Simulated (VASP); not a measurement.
A run of VASP 6.6.1:

INCAR

```
PREC = Accurate ; ENCUT = 500
EDIFF = 1E-7 ; ISMEAR = -1
SIGMA = 0.1 ; LREAL = False
LASPH = True ; NELM = 120
ALGO = Normal ; ISIF = 3
LWAVE = False ; LCHARG = False
GGA = PS ; IBRION = 2
NSW = 32 ; EDIFFG = -0.005
PSTRESS = 1200.0 ; GGA_COMPAT = False
NELMIN = 4
```

Contents of KPOINTS:

```
Automatic mesh
0
Gamma
  16 16 16
```

File POSCAR:

```
I
1.0
    0.0000000000      2.0112200839      2.0112200839
    2.0112200839      0.0000000000      2.0112200839
    2.0112200839      2.0112200839      0.0000000000
I
1
Direct
    0.0000000000      0.0000000000      0.0000000000
```

Potentials or basis: VASP PAW PBE potentials, release 64 (I).

Launch:

```bash
$ cat potpaw_PBE.64/I/POTCAR > POTCAR
$ mpirun -np 1 vasp_std > vasp.out
```

Hardware: 1 thread of Intel Xeon 8481C (shared host).

Task: Estimate the wall time of this run.

Result: Wall time 29 s on 1 thread of Intel Xeon 8481C, with other jobs on the host, peak memory 0.15 GiB. Counts: scf iterations 29, k points 145, ion steps 3.
